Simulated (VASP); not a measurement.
# As (Fd-3m) in VASP: relaxation of cell and atoms with LDA

Aim: the relaxation of cell and atoms of As with LDA.

All numbers are computed with VASP 6.6.1; they aren't measurements. Logs are shortened: lines on timing, memory, paths and dates and some standing lists are left out, and cuts for length are marked.

### Step 1. The cell of the first run

Symmetry: Fd-3m, No. 227, cubic system. Conventional cell: a = 5.825 Å, b = 5.825 Å, c = 5.825 Å, α = 90.00°, β = 90.00°, γ = 90.00°. As (site symmetry -43m) has 4 As at 2.52 Å within 3.3 Å.

This isn't the form of As at room conditions, which is rhombohedral.

### Step 2. Relaxation of cell and atoms, LDA

The input, INCAR:

```
ALGO = Normal
EDIFF = 1E-7
EDIFFG = -0.01
ENCUT = 500
GGA = CA
GGA_COMPAT = False
IBRION = 2
ISIF = 3
ISMEAR = -1
LASPH = True
LCHARG = False
LREAL = False
LWAVE = False
NELM = 120
NELMIN = 4
NSW = 80
PREC = Accurate
SIGMA = 0.1
```

The input, KPOINTS:

```
k-points
0
Gamma
  9 9 9
```

The input, POSCAR:

```
As
1.0
    0.0000000000      2.9125201240      2.9125201240
    2.9125201240      0.0000000000      2.9125201240
    2.9125201240      2.9125201240      0.0000000000
As
2
Direct
    0.1250000000      0.1250000000      0.1250000000
    0.8750000000      0.8750000000      0.8750000000
```

Potentials or basis: VASP PAW LDA potentials, release 64 (As).

On the command line:

```sh
$ cat potpaw_LDA.64/As/POTCAR > POTCAR
$ mpirun -np 1 vasp_std > vasp.out
```

OUTCAR:

```text
EDIFF = 1E-7
   EDIFFG = -0.01
   ENCUT = 500
   GGA = CA
   IBRION = 2
   ISIF = 3
   ISMEAR = -1
   LASPH = True
   LREAL = False
   NELM = 120
   NELMIN = 4
   NSW = 80
   PREC = Accurate

 ion  position               nearest neighbor table
   1  0.125  0.125  0.125-   2 2.52   2 2.52   2 2.52   2 2.52
   2  0.875  0.875  0.875-   1 2.52   1 2.52   1 2.52   1 2.52

  LATTYP: Found a face centered cubic cell.
 ALAT       =     5.8250402480

  Lattice vectors:

 A1 = (   0.0000000000,   2.9125201240,   2.9125201240)
 A2 = (   2.9125201240,   0.0000000000,   2.9125201240)
 A3 = (   2.9125201240,   2.9125201240,   0.0000000000)

Analysis of symmetry for initial positions (statically):
=====================================================================
 Subroutine PRICEL returns:
 Original cell was already a primitive cell.

 Routine SETGRP: Setting up the symmetry group for a
 face centered cubic supercell.

 Subroutine GETGRP returns: Found 48 space group operations
 (whereof 12 operations were pure point group operations)
 out of a pool of 48 trial point group operations.

The static configuration has the point symmetry D_3d.
 The point group associated with its full space group is O_h .

Analysis of symmetry for dynamics (positions and initial velocities):
=====================================================================
 Subroutine PRICEL returns:
 Original cell was already a primitive cell.

 Routine SETGRP: Setting up the symmetry group for a
 face centered cubic supercell.

 Subroutine GETGRP returns: Found 48 space group operations
 (whereof 12 operations were pure point group operations)
 out of a pool of 48 trial point group operations.

The dynamic configuration has the point symmetry D_3d.
 The point group associated with its full space group is O_h .

 Subroutine INISYM returns: Found 48 space group operations
 (whereof 12 operations are pure point group operations),
 and found     1 'primitive' translations

----------------------------------------------------------------------------------------

                                     Primitive cell

  volume of cell :      49.4125

  direct lattice vectors                    reciprocal lattice vectors
     0.000000000  2.912520124  2.912520124    -0.171672634  0.171672634  0.171672634
     2.912520124  0.000000000  2.912520124     0.171672634 -0.171672634  0.171672634
     2.912520124  2.912520124  0.000000000     0.171672634  0.171672634 -0.171672634

[... 100 lines left out ...]
   IALGO  =     38    algorithm
   IMIX   =      4    mixing-type and parameters
     AMIX     =   0.40;   BMIX     =  1.00
     AMIX_MAG =   1.60;   BMIX_MAG =  1.00
  volume/ion in A,a.u.               =      24.71       166.73
  Fermi-wavevector in a.u.,A,eV,Ry     =   0.961160  1.816330 12.569463  0.923829
  Thomas-Fermi vector in A             =   2.090508
   LORBIT       =      0    0 simple, 1 ext, 2 COOP (PROOUT), +10 PAW based schemes
   GGA     = CA    functional components
   LHFCALC =     F    Hartree Fock is set to
   AEXX    =    0.0000 exact exchange contribution
   IVDW    =     0    specifies the selected vdW correction
   LEPSILON=     F    determine dielectric tensor
   LRPA    =     F    only Hartree local field effects (RPA)
 conjugate gradient relaxation of ions
 non-spin polarized calculation
  energy-cutoff  :      500.00
  volume of cell :       49.41
 maximum number of plane-waves:      1279
 NGX is ok and might be reduce to    30

--------------------------------------- Ionic step        1  -------------------------------------------

 number of electron      10.0000000 magnetization

 Free energy of the ion-electron system (eV)
  ---------------------------------------------------
  ext. energy  EPLUGINS =         0.00000000
  ---------------------------------------------------
  free energy    TOTEN  =        -9.92331810 eV

  energy without entropy =       -9.86895663  energy(sigma->0) =       -9.89613736

------------------------ aborting loop because EDIFF is reached ----------------------------------------

  FORCE on cell =-STRESS in cart. coord.  units (eV):
  Direction    XX          YY          ZZ          XY          YZ          ZX
  --------------------------------------------------------------------------------------
  -------------------------------------------------------------------------------------
  Total        1.4644976      1.4644976      1.4644976     -0.0000000     -0.0000000      0.0000000
  in kB       47.4856577     47.4856577     47.4856577     -0.0000000     -0.0000000      0.0000000
  external PRESSURE =      47.4856577 kB  Pullay stress =       0.0000000 kB
[... 59 lines left out ...]
--------------------------------------- Ionic step        3  -------------------------------------------

 number of electron      10.0000000 magnetization

 Free energy of the ion-electron system (eV)
  ---------------------------------------------------
  ext. energy  EPLUGINS =         0.00000000
  ---------------------------------------------------
  free energy    TOTEN  =        -9.97862683 eV

  energy without entropy =       -9.92564910  energy(sigma->0) =       -9.95213797

 E-fermi :   3.3660     XC(G=0):  -9.1110

 val. band max:        3.3651399006   @ k =   0.4444   0.3333   0.0000
 cond. band min:       3.3718181502   @ k =   0.3333   0.2222   0.0000
 fundamental gap:      0.0066782495
 Fermi energy:         3.3659760598

 k-point     1 :       0.0000    0.0000    0.0000
  band No.  band energies     occupation
      1     -10.7010      2.00000
      2      -2.3044      2.00000
      3       1.2260      2.00000
      4       1.2260      2.00000
      5       1.2260      2.00000
      6       4.0211      0.00285
      7       4.0211      0.00285
      8       4.0211      0.00285
      9       8.1515      0.00000
[... 265 lines left out ...]
 k-point    24 :       0.4444    0.4444    0.0000
  band No.  band energies     occupation
      1      -8.3644      2.00000
      2      -7.1633      2.00000
      3      -0.8694      2.00000
      4      -0.8694      2.00000
      5       2.5547      1.99940
      6       2.8188      1.99163
      7       8.5599      0.00000
      8       8.5599      0.00000
      9      10.2864      0.00000

 [... further k-points ...]

------------------------ aborting loop because EDIFF is reached ----------------------------------------

  FORCE on cell =-STRESS in cart. coord.  units (eV):
  Direction    XX          YY          ZZ          XY          YZ          ZX
  --------------------------------------------------------------------------------------
  -------------------------------------------------------------------------------------
  Total        0.0040261      0.0040261      0.0040261     -0.0000000     -0.0000000      0.0000000
  in kB        0.1208792      0.1208792      0.1208792     -0.0000000     -0.0000000      0.0000000
  external PRESSURE =       0.1208792 kB  Pullay stress =       0.0000000 kB
[... 17 lines left out ...]
  FREE ENERGIE OF THE ION-ELECTRON SYSTEM (eV)
  ---------------------------------------------------
  free  energy   TOTEN  =        -9.9786268338 eV

  energy  without entropy=       -9.9256491045  energy(sigma->0) =       -9.95213797

 reached required accuracy - stopping structural energy minimisation
```

OSZICAR:

```text
N       E                     dE             d eps       ncg     rms          rms(c)
DAV:   1     0.266478436810E+02    0.26648E+02   -0.39360E+03   630   0.872E+02
DAV:   2    -0.852281744524E+01   -0.35171E+02   -0.34386E+02   956   0.115E+02
DAV:   3    -0.997795594241E+01   -0.14551E+01   -0.13751E+01   754   0.269E+01
[... 21 lines left out ...]
DAV:   3    -0.997865115861E+01    0.41356E-02   -0.12408E-02   666   0.590E-01    0.465E-02
DAV:   4    -0.997863571013E+01    0.15448E-04   -0.12135E-04   643   0.887E-02    0.297E-02
DAV:   5    -0.997862695567E+01    0.87545E-05   -0.53994E-06   808   0.207E-02    0.751E-03
DAV:   6    -0.997862683142E+01    0.12425E-06   -0.68143E-07   684   0.522E-03    0.115E-03
DAV:   7    -0.997862683384E+01   -0.24161E-08   -0.16112E-08   333   0.108E-03
   3 F= -.99786268E+01 E0= -.99521380E+01  d E =-.553087E-01
```

Wall time 27 s (1 thread of Intel Xeon 8481C, shared host); peak memory 0.15 GiB.

What came out:

| Quantity | Value |
| --- | --- |
| Free energy | -9.9786 eV |
| Relaxed volume | 26.68 Å³/atom |
| Relaxed cell | a = 4.226 Å, b = 4.226 Å, c = 4.226 Å, α = 60.00°, β = 60.00°, γ = 60.00° |
| Space group after relaxing (to 0.1 Å) | Fd-3m (No. 227) |
| Energy gained by relaxing | 27.7 meV/atom |
| Ionic steps | 3 |
| Pressure after relaxing | 0.0 GPa |
| Band gap on the k mesh | zero (bands 5 and 6 overlap by 1.31 eV) |

The path:
```tsv
step	energy change (eV)	largest force (eV/Å)	pressure (GPa)	volume (Å³)
1	0.0000	0.0000	4.75	49.41
2	-0.0489	0.0000	-1.38	54.84
3	-0.0553	0.0000	0.01	53.36
```

Final structure:
```
As
1.0
     0.00000    2.98818    2.98818
     2.98818    0.00000    2.98818
     2.98818    2.98818    0.00000
As
2
Direct
  0.12500 0.12500 0.12500
  0.87500 0.87500 0.87500
```
